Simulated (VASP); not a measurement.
# Si16C15 (a cell with a defect) in VASP: further runs

The runs below take Si16C15 (a cell with a defect) through single point, with PBE.

Everything below comes from runs of VASP 6.6.1. Logs are shortened: lines on timing, memory, paths and dates and some standing lists are left out, and cuts for length are marked.

## Step 1: The cell of the first run

The cell holds a defect, 31 atoms: a = 6.188 Å, b = 6.188 Å, c = 10.129 Å, α = 90.00°, β = 90.00°, γ = 120.00°.

## Step 2: Single point, PBE

Contents of INCAR:

```
PREC = Accurate
ENCUT = 520
EDIFF = 1E-6
ISMEAR = 0
SIGMA = 0.01
LREAL = Auto
LASPH = T
NELM = 120
ALGO = Normal
ISIF = 2
LWAVE = F
LCHARG = F
GGA = PE
NBANDS = 83
NELECT = 126.0
GGA_COMPAT = F
```

Contents of KPOINTS:

```
Automatic mesh
0
Gamma
  1 1 1
  0.25 0.25 0.25
```

Contents of POSCAR:

```
Si16C15
1.0
    6.1879230296      0.0000000560      0.0000000000
   -3.0939615633      5.3588985123      0.0000000000
    0.0000000000      0.0000000000     10.1287833600
Si C
16 15
Direct
    0.3331820156      0.1722974077      0.9384704579
    0.1680487025      0.3303291097      0.4417533530
    0.0094756690     -0.0412281161      0.7050240721
   -0.0036103082      0.0058069462      0.1871268135
    0.3285817367      0.6705920111      0.9319193121
    0.1667597638      0.8314436951      0.4380998287
   -0.0073350325      0.5184216886      0.6823996802
   -0.0063412977      0.5064646805      0.1812233537
    0.8346069796      0.1760657427      0.9325953586
    0.6690483404      0.3348398919      0.4378492215
    0.5105350825     -0.0042885463      0.6909248586
    0.4977918114      0.0028652180      0.1863406165
    0.8192027084      0.6910182772      0.9141096353
    0.6682557913      0.8311060874      0.4413297430
    0.5320623830      0.4921190354      0.7006968870
    0.4938914688      0.5042008435      0.1866136764
    0.3452370024      0.1598219253      0.7542287625
    0.1581127241      0.3368770052      0.2505007140
    0.0007788348     -0.0074247423      0.5044199395
   -0.0015544812      0.0131731799      0.0043223006
    0.3410039040      0.6585581263      0.7464158371
    0.1633272595      0.8386129293      0.2489438342
    0.0049553460      0.4965645256      0.4945454307
   -0.0095559673      0.5151289391     -0.0096539687
    0.8472169889      0.1636326079      0.7474670094
    0.6612503264      0.3375034907      0.2485801603
    0.5027994918     -0.0003296001      0.5009654700
    0.4992202201      0.0055587103      0.0010494988
    0.6625995933      0.8369438629      0.2524069914
    0.5038301981      0.4972383361      0.5031771248
    0.4926097958      0.5081114492      0.0033085311
```

Potentials or basis: VASP PAW PBE potentials, release 64 (Si, C).

Started as:

```bash
$ cat potpaw_PBE.64/Si/POTCAR potpaw_PBE.64/C/POTCAR > POTCAR
$ mpirun -np 1 vasp_std > vasp.out
```

OUTCAR:

```text
PREC = Accurate
   ENCUT = 520
   EDIFF = 1E-6
   ISMEAR = 0
   LREAL = Auto
   LASPH = T
   NELM = 120
   ISIF = 2
   GGA = PE
   NELECT = 126.0

 ion  position               nearest neighbor table
   1  0.333  0.172  0.938-  17 1.87  28 1.89  20 1.91  31 1.92   3 2.95  15 2.97  16 3.08  12 3.08
                             5 3.09   9 3.09  13 3.09   9 3.10   5 3.10   4 3.10  13 3.12  11 3.14
   2  0.168  0.330  0.442-  23 1.84  30 1.90  19 1.92  18 1.94   6 3.08  10 3.09  14 3.09  14 3.10
                            10 3.10   6 3.11   4 3.11  16 3.12   7 3.12
   3  0.009  0.959  0.705-  17 1.88  25 2.02  19 2.05  13 2.58   7 2.68  15 2.92   1 2.95  11 3.00
                             6 3.11   9 3.12
   4  0.996  0.006  0.187-  20 1.85  18 1.89  22 1.90  29 1.91  12 3.08  16 3.08   8 3.08   1 3.10
                            16 3.11   8 3.11   2 3.11  12 3.11  14 3.12   9 3.13   6 3.14
   5  0.329  0.671  0.932-  21 1.88  31 1.89  24 1.91  28 1.93  13 2.98  11 3.00   9 3.06   1 3.09
                             8 3.10   1 3.10   7 3.10  15 3.11   9 3.13  12 3.13  16 3.13
   6  0.167  0.831  0.438-  19 1.88  23 1.88  27 1.91  22 1.92   7 2.99  10 3.08   2 3.08  14 3.08
                            14 3.10   2 3.11   3 3.11  12 3.11  10 3.11   8 3.13   4 3.14
   7  0.993  0.518  0.682-  23 1.91  21 1.99  25 2.02   3 2.68  15 2.78  13 2.99   6 2.99  10 3.03
                            11 3.09   5 3.10  11 3.12   2 3.12   9 3.13
   8  0.994  0.506  0.181-  26 1.91  22 1.91  18 1.92  24 1.93   9 3.08   4 3.08  16 3.09  12 3.09
                            12 3.10   5 3.10  16 3.10   4 3.11  10 3.13   6 3.13
   9  0.835  0.176  0.933-  25 1.88  20 1.90  24 1.91  28 1.93  13 2.96  11 3.00   5 3.06   8 3.08
                             1 3.09   1 3.10   3 3.12   5 3.13   7 3.13   4 3.13  12 3.14
  10  0.669  0.335  0.438-  30 1.88  23 1.89  27 1.91  26 1.92   7 3.03  14 3.07   6 3.08   2 3.09
                            15 3.09   2 3.10  12 3.11   6 3.11  14 3.11   8 3.13  11 3.14  16 3.14
  11  0.511  0.996  0.691-  17 1.88  21 1.89  25 1.89  27 1.93   3 3.00   5 3.00   9 3.00  15 3.01
                            14 3.06   7 3.09   7 3.12  10 3.14   1 3.14
  12  0.498  0.003  0.186-  28 1.88  29 1.89  26 1.90  22 1.90  16 3.07   4 3.08   1 3.08   8 3.09
                             8 3.10   6 3.11  10 3.11   4 3.11  16 3.11   5 3.13   9 3.14
  13  0.819  0.691  0.914-  20 1.96  31 1.97  24 2.01   3 2.58  15 2.68   9 2.96   5 2.98   7 2.99
                             1 3.09   1 3.12
  14  0.668  0.831  0.441-  27 1.89  19 1.89  30 1.90  29 1.91  11 3.06  10 3.07   6 3.08   2 3.09
                             2 3.10   6 3.10  10 3.11   4 3.12  16 3.12
  15  0.532  0.492  0.701-  17 1.87  21 1.97  30 2.01  13 2.68   7 2.78   3 2.92   1 2.97  11 3.01
                            10 3.09   5 3.11
  16  0.494  0.504  0.187-  31 1.86  26 1.90  29 1.90  18 1.91  12 3.07   1 3.08   4 3.08   8 3.09
                             8 3.10   4 3.11  12 3.11  14 3.12   2 3.12   5 3.13  10 3.14
  17  0.345  0.160  0.754-  15 1.87   1 1.87  11 1.88   3 1.88
  18  0.158  0.337  0.251-   4 1.89  16 1.91   8 1.92   2 1.94
  19  0.001  0.993  0.504-   6 1.88  14 1.89   2 1.92   3 2.05
  20  0.998  0.013  0.004-   4 1.85   9 1.90   1 1.91  13 1.96
  21  0.341  0.659  0.746-   5 1.88  11 1.89  15 1.97   7 1.99
  22  0.163  0.839  0.249-   4 1.90  12 1.90   8 1.91   6 1.92
  23  0.005  0.497  0.495-   2 1.84   6 1.88  10 1.89   7 1.91
[... 207 lines left out ...]
  Thomas-Fermi vector in A             =   2.316986
   LORBIT       =      0    0 simple, 1 ext, 2 COOP (PROOUT), +10 PAW based schemes
   GGA     = PE    functional components
   LHFCALC =     F    Hartree Fock is set to
   AEXX    =    0.0000 exact exchange contribution
   IVDW    =     0    specifies the selected vdW correction
   LEPSILON=     F    determine dielectric tensor
   LRPA    =     F    only Hartree local field effects (RPA)
 non-spin polarized calculation
 Gauss-broadening in eV      SIGMA  =   0.01
  energy-cutoff  :      520.00
  volume of cell :      335.88
 maximum number of plane-waves:      9024
 NGX is ok and might be reduce to    48

 number of electron     126.0000000 magnetization

 Free energy of the ion-electron system (eV)
  ---------------------------------------------------
  ext. energy  EPLUGINS =         0.00000000
  ---------------------------------------------------
  free energy    TOTEN  =      -213.70215478 eV

  energy without entropy =     -213.70215478  energy(sigma->0) =     -213.70215478

 E-fermi :   9.3902     XC(G=0): -11.3088

 val. band max:        9.3123013092   @ k =  -0.2500   0.5000   0.2500
 cond. band min:       9.8692385533   @ k =   0.2500   0.5000   0.2500
 fundamental gap:      0.5569372440
 Fermi energy:         9.3901725505

 k-point     1 :       0.2500    0.2500    0.2500
  band No.  band energies     occupation
      1      -6.7656      2.00000
      2      -6.0426      2.00000
      3      -5.7774      2.00000
      4      -5.7088      2.00000
      5      -5.1097      2.00000
      6      -5.0079      2.00000
[... 457 lines left out ...]
     74      13.1627      0.00000
     75      13.3240      0.00000
 [bands above 75 left out]

------------------------ aborting loop because EDIFF is reached ----------------------------------------

  FORCE on cell =-STRESS in cart. coord.  units (eV):
  Direction    XX          YY          ZZ          XY          YZ          ZX
  --------------------------------------------------------------------------------------
  -------------------------------------------------------------------------------------
  Total       14.2819858     16.0767222     23.2126072      2.7910349      5.2752575     -6.5230430
  in kB       68.1273444     76.6885224    110.7278288     13.3136804     25.1638174    -31.1159530
  external PRESSURE =      85.1812319 kB  Pullay stress =       0.0000000 kB

 VOLUME and BASIS-vectors are now :
 -----------------------------------------------------------------------------
  energy-cutoff  :      520.00
  volume of cell :      335.88
      direct lattice vectors                 reciprocal lattice vectors
     6.187923030  0.000000056  0.000000000     0.161605112  0.093302757  0.000000000
    -3.093961563  5.358898512  0.000000000    -0.000000002  0.186605511  0.000000000
     0.000000000  0.000000000 10.128783360     0.000000000  0.000000000  0.098728541

 POSITION                                       TOTAL-FORCE (eV/Angst)
 -----------------------------------------------------------------------------------
      1.52862      0.92332      9.50556        -0.127305      0.125568      0.114198
      0.01785      1.77020      4.47442         0.095746     -0.154511     -0.006396
     -2.90777      5.13796      7.14104        -0.320393      0.040397      0.018080
      6.14762      0.03112      1.89537        -0.070856     -0.007059     -0.062454
     -0.04155      3.59363      9.43921        -0.070339      0.008415     -0.063226
     -1.54056      4.45562      4.43742         0.104069     -0.036600     -0.051700
[... 23 lines left out ...]
      1.57923      2.66465      5.09657        -0.048096      0.090536     -0.006941
      1.47615      2.72292      0.03351         0.139015     -0.078648     -0.138612
 -----------------------------------------------------------------------------------
    total drift:                                0.013959     -0.005456     -0.013752

  FREE ENERGIE OF THE ION-ELECTRON SYSTEM (eV)
  ---------------------------------------------------
  free  energy   TOTEN  =      -213.7021547807 eV

  energy  without entropy=     -213.7021547807  energy(sigma->0) =     -213.70215478
```

OSZICAR:

```text
N       E                     dE             d eps       ncg     rms          rms(c)
DAV:   1     0.410016829665E+03    0.41002E+03   -0.57378E+04   996   0.137E+03
DAV:   2    -0.197941403154E+03   -0.60796E+03   -0.57905E+03  1246   0.235E+02
DAV:   3    -0.238633859865E+03   -0.40692E+02   -0.40321E+02  1232   0.591E+01
DAV:   4    -0.239585166794E+03   -0.95131E+00   -0.94849E+00  1248   0.983E+00
DAV:   5    -0.239605429769E+03   -0.20263E-01   -0.20238E-01  1224   0.146E+00    0.327E+01
DAV:   6    -0.214203275790E+03    0.25402E+02   -0.89237E+01  1160   0.236E+01    0.146E+01
DAV:   7    -0.213848777912E+03    0.35450E+00   -0.74920E+00  1240   0.748E+00    0.657E+00
DAV:   8    -0.213712311281E+03    0.13647E+00   -0.50894E-01  1240   0.214E+00    0.228E+00
DAV:   9    -0.213700846824E+03    0.11464E-01   -0.72237E-02  1216   0.931E-01    0.356E-01
DAV:  10    -0.213701578201E+03   -0.73138E-03   -0.13585E-02  1192   0.363E-01    0.221E-01
DAV:  11    -0.213701977044E+03   -0.39884E-03   -0.19157E-03  1176   0.147E-01    0.124E-01
DAV:  12    -0.213702124074E+03   -0.14703E-03   -0.45735E-04  1280   0.762E-02    0.459E-02
DAV:  13    -0.213702153385E+03   -0.29311E-04   -0.14416E-04  1168   0.397E-02    0.147E-02
DAV:  14    -0.213702154313E+03   -0.92836E-06   -0.11386E-05  1232   0.119E-02    0.685E-03
DAV:  15    -0.213702154781E+03   -0.46741E-06   -0.30959E-06   840   0.601E-03
   1 F= -.21370215E+03 E0= -.21370215E+03  d E =-.434470E-29
```

stdout:

```text
POSCAR found type information on POSCAR SiC
 POSCAR found :  2 types and      31 ions
 scaLAPACK will be used
 LDA part: xc-table for (Slater+PW92), standard interpolation
 POSCAR, INCAR and KPOINTS ok, starting setup
 FFT: planning ... GRIDC
 FFT: planning ... GRID_SOFT
 FFT: planning ... GRID
 WAVECAR not read
 entering main loop
 the old and the new charge density differ
 old charge density:   124.00000 new  126.00000
    0.327E+01
```

Wall time 5.5 min (1 thread of Intel Xeon (Emerald Rapids), shared host); peak memory 0.46 GiB.

What came out:

```
Free energy   : -213.7022 eV
Largest force : 0.410 eV/Å
```

Forces in eV/Å, atoms in the order of the input:
```
Si  -0.127  0.126  0.114
Si   0.096 -0.155 -0.006
Si  -0.320  0.040  0.018
Si  -0.071 -0.007 -0.062
Si  -0.070  0.008 -0.063
Si   0.104 -0.037 -0.052
Si  -0.033 -0.199  0.301
Si  -0.119  0.091 -0.027
Si  -0.054  0.108 -0.125
Si   0.170 -0.090 -0.048
Si   0.315 -0.088  0.005
Si  -0.104  0.065 -0.037
Si  -0.198  0.068 -0.108
Si   0.113 -0.047  0.038
Si   0.003  0.272  0.090
Si  -0.131 -0.016  0.011
C   -0.300  0.048 -0.051
C    0.374  0.123  0.114
C   -0.038  0.015  0.059
C    0.041 -0.060 -0.056
C   -0.036  0.031  0.022
C    0.163 -0.092  0.000
C   -0.179  0.059 -0.020
C    0.045 -0.083  0.017
C   -0.053  0.052 -0.061
C    0.164 -0.076  0.025
C   -0.125  0.025  0.017
C    0.116 -0.107  0.059
C    0.164 -0.087 -0.027
C   -0.048  0.091 -0.007
C    0.139 -0.079 -0.139
```

Levels at points of the mesh, in eV from the Fermi level:
```csv
k point,band 60,band 61,band 62,band 63,band 64,band 65,band 66,band 67
"(0.25, 0.25, 0.25)",-2.56,-2.32,-0.75,-0.22,0.91,1.88,2.06,2.23
```

Caveat: the k points lie up to 0.59 Å⁻¹ apart; the cell carries a net charge on a neutralising background, which shifts energy and pressure; the cell is charged against a uniform background, so pressure and absolute levels hang on convention.

## Step 3: Single point, PBE, collinear spin

Contents of INCAR:

```
PREC = Accurate ; ENCUT = 520
EDIFF = 1E-6 ; ISMEAR = -1
SIGMA = 0.01 ; LREAL = Auto
LASPH = T ; NELM = 200
ALGO = Normal ; ISIF = 2
LWAVE = F ; LCHARG = T
ISPIN = 2 ; MAGMOM = 0 0.01 0.02 0.01 0 0.01 0.02 0 0 0.01 0.01 0 0 0.01 0.02 0.01 0.01 0 0.03 0.01 0.04 0 -0.01 0 0.03 0.01 -0.01 0 0 0.02 0.01
LORBIT = 11 ; NUPDOWN = 1.0
GGA = PE ; LELF = T
LVHAR = T ; NELECT = 125.0
NBANDS = 87 ; GGA_COMPAT = F
```

Contents of KPOINTS:

```
Automatic mesh
0
Gamma
  1 1 1
```

Contents of POSCAR:

```
Si16C15
1.0
    6.1879230256      0.0000000581      0.0000000000
   -3.0939615631      5.3588985078      0.0000000000
    0.0000000000      0.0000000000     10.1287833594
Si C
16 15
Direct
    0.3393837653      0.1759501890      0.9392188383
    0.1618015961      0.3254688095      0.4425578978
    0.0026499402     -0.0275715848      0.7087939052
   -0.0017503305      0.0064189236      0.1888605786
    0.3336479418      0.6722495125      0.9339432588
    0.1622783817      0.8277055230      0.4404420675
   -0.0139922728      0.4948185797      0.6856279170
   -0.0046436394      0.5072076921      0.1840825395
    0.8356154029      0.1777642557      0.9372954798
    0.6625521689      0.3298530888      0.4378915155
    0.5015065763     -0.0080318256      0.6906114166
    0.4976030321      0.0022392070      0.1883947145
    0.8415675336      0.7013536919      0.9177103582
    0.6627628998      0.8268545358      0.4419656817
    0.5154054772      0.4843438307      0.6937789340
    0.4988995723      0.5058007255      0.1862158393
    0.3389231626      0.1580587507      0.7547015715
    0.1605540154      0.3383004461      0.2508827130
   -0.0067179388     -0.0152499073      0.5095409739
    0.0056080896      0.0187211122      0.0053342832
    0.3333905035      0.6561591630      0.7481075753
    0.1630292963      0.8383692769      0.2515959304
   -0.0035389060      0.4918519509      0.4985004838
   -0.0027087819      0.5172869487     -0.0068747705
    0.8366460912      0.1581431882      0.7515347020
    0.6621049029      0.3370070829      0.2494680777
    0.4979561464     -0.0043970025      0.5021729220
    0.5010940466      0.0059972059      0.0024864480
    0.6640318448      0.8370984632      0.2531820030
    0.4956426796      0.4915181673      0.5025287735
    0.5054921738      0.5136333336     -0.0012400889
```

Potentials or basis: VASP PAW PBE potentials, release 64 (Si, C).

Started as:

```bash
$ cat potpaw_PBE.64/Si/POTCAR potpaw_PBE.64/C/POTCAR > POTCAR
$ mpirun -np 1 vasp_gam > vasp.out
```

It took 2 min on 1 thread of Intel Xeon (Emerald Rapids), shared host; peak memory 0.53 GiB.

Results (log left out):

```yaml
Free_energy: -198.9538 eV
Largest_force: 3.992 eV/Å
Net_moment: 1.00 μB per cell
Site_moments: Si -0.00, +0.02, +0.04, +0.01, +0.00, +0.03 (each value once); C +0.00, -0.01, +0.03, +0.01, -0.00, +0.02 (each value once) μB
Valence_electrons_inside_the_program's_atomic_spheres: Si 1.66, 1.62, 1.55, 1.67, 1.65, 1.59, 1.63, 1.60, 1.64 (each value once); C 2.59, 2.55, 2.52, 2.57, 2.50, 2.53, 2.56, 2.58 (each value once)
```

Forces on the atoms (eV/Å):
```
Si  -0.549  0.221  1.430
Si  -0.312  0.428  0.150
Si  -0.809  1.174 -1.885
Si  -0.076 -0.022  0.488
Si  -0.119 -0.144  0.925
Si   0.524 -0.227  0.565
Si   1.100 -1.045 -2.411
Si  -0.128  0.054  0.718
Si   0.240  0.197  1.055
Si   0.414 -0.313  0.863
Si   0.104  0.258 -1.076
Si  -0.136  0.118  0.828
Si   0.341  0.273  3.968
Si  -0.357  0.082  0.195
Si  -1.358 -0.652 -3.150
Si  -0.015  0.048  0.750
C    0.409 -0.761  0.768
C    0.325  0.284 -0.441
C    0.067  0.295 -0.119
C    0.151  0.677 -0.154
C    0.323  0.702  0.613
C    0.041 -0.028 -0.580
C   -0.020  0.007  0.014
C    0.368 -0.383 -0.641
C   -0.504 -0.769  0.234
C    0.078  0.101 -0.617
C   -0.125  0.066 -0.258
C    0.112 -0.057 -0.552
C    0.293 -0.114 -0.551
C   -0.148 -0.101 -0.086
C   -0.234 -0.372 -1.045
```

Caveat: the k points lie up to 1.17 Å⁻¹ apart, too coarse for converged energies, forces and pressures; the cell carries a net charge on a neutralising background, which shifts energy and pressure; the cell is charged against a uniform background, so pressure and absolute levels hang on convention; the total moment is fixed, so each spin has its own Fermi level and the state may be an excited one.

## Step 4: Single point, PBE

Contents of INCAR:

```
SYSTEM = Si16C15
PREC = Accurate
ENCUT = 520
EDIFF = 1E-6
ISMEAR = 0
SIGMA = 0.01
LREAL = Auto
LASPH = .TRUE.
NELM = 120
ALGO = Normal
ISIF = 2
LWAVE = .FALSE.
LCHARG = .FALSE.
GGA = PE
NBANDS = 83
GGA_COMPAT = .FALSE.
```

Contents of KPOINTS:

```
Automatic mesh
0
Gamma
  1 1 1
  0.25 0.25 0.25
```

Contents of POSCAR:

```
Si16C15
1.0
    6.1879230256      0.0000000581      0.0000000000
   -3.0939615631      5.3588985078      0.0000000000
    0.0000000000      0.0000000000     10.1287833594
Si C
16 15
Direct
    0.3473490142      0.1800535020      0.9388159240
    0.1604265703      0.3243145208      0.4408223958
    0.0016083000     -0.0152124878      0.7076699234
    0.0030035127      0.0087164102      0.1897517115
    0.3408081839      0.6747429768      0.9351085452
    0.1626306291      0.8280931632      0.4404618719
   -0.0183133704      0.4740959580      0.6847172493
    0.0001029573      0.5086458438      0.1861457007
    0.8391738159      0.1792962579      0.9406509608
    0.6604733595      0.3276964127      0.4360523171
    0.4965318905     -0.0104678028      0.6887466313
    0.5003482290      0.0031599493      0.1889261287
    0.8620419675      0.7085308813      0.9255621526
    0.6626035795      0.8266196261      0.4406841821
    0.5050062750      0.4771536046      0.6853205409
    0.5058006543      0.5086265172      0.1855924603
    0.3360748155      0.1574645195      0.7537121009
    0.1657940736      0.3409012919      0.2504195714
   -0.0078584112     -0.0165186746      0.5109923375
    0.0154263599      0.0255740610      0.0057457390
    0.3288213426      0.6557961241      0.7486830354
    0.1659439833      0.8395709932      0.2524577443
   -0.0068056171      0.4911487514      0.5001700762
    0.0065724757      0.5185536272     -0.0041846396
    0.8282375838      0.1522254392      0.7544460331
    0.6659069777      0.3380332811      0.2488673498
    0.4976124383     -0.0053661918      0.5018282105
    0.5054064062      0.0075914022      0.0026368730
    0.6683268927      0.8391454496      0.2524745433
    0.4926949575      0.4897479575      0.4995205633
    0.5183794640      0.5191478159     -0.0057853582
```

Started as:

```bash
$ cat potpaw_PBE.64/Si/POTCAR potpaw_PBE.64/C/POTCAR > POTCAR
$ mpirun -np 1 vasp_std > vasp.out
```

It took 5.4 min on 1 thread of Intel Xeon (Emerald Rapids), shared host; peak memory 0.46 GiB.

Results (log left out):

| Item | Value |
| --- | --- |
| Free energy | -232.4977 eV |
| Pressure | -1.9 GPa |
| Largest force | 0.610 eV/Å |
| Band gap on the k mesh | 0.13 eV |

Forces on the atoms (eV/Å):
```
Si  -0.045  0.171  0.202
Si  -0.066 -0.123  0.019
Si  -0.553 -0.057 -0.252
Si  -0.062 -0.016  0.077
Si  -0.076  0.014 -0.118
Si   0.099 -0.112  0.017
Si   0.035  0.220  0.278
Si  -0.132  0.067 -0.018
Si  -0.146  0.077 -0.158
Si   0.221 -0.056 -0.027
Si   0.296 -0.264 -0.004
Si  -0.097  0.065 -0.015
Si  -0.334 -0.239  0.049
Si   0.098 -0.004  0.037
Si  -0.313  0.491  0.022
Si  -0.147  0.026 -0.068
C    0.033 -0.066  0.143
C    0.344  0.004  0.020
C   -0.067  0.096  0.038
C    0.111 -0.009 -0.052
C    0.121 -0.129 -0.178
C    0.156 -0.086  0.001
C    0.008  0.049 -0.158
C    0.067 -0.105  0.012
C   -0.033  0.051  0.031
C    0.169 -0.089  0.002
C   -0.131  0.052  0.019
C    0.097 -0.044  0.011
C    0.158 -0.084 -0.031
C    0.059  0.127  0.024
C    0.132 -0.027  0.076
```

Stress tensor (GPa, compression positive):
```
-4.29 -0.11  0.27
-0.11 -0.53  4.17
 0.27  4.17 -0.76
```

Levels at points of the mesh, in eV from the valence-band top:
| k point | band 60 | band 61 | band 62 | band 63 | band 64 | band 65 |
| --- | --- | --- | --- | --- | --- | --- |
| (0.25, 0.25, 0.25) | -2.18 | -2.04 | -0.62 | 0.82 | 1.24 | 2.41 |

Caveat: the k points lie up to 0.59 Å⁻¹ apart.
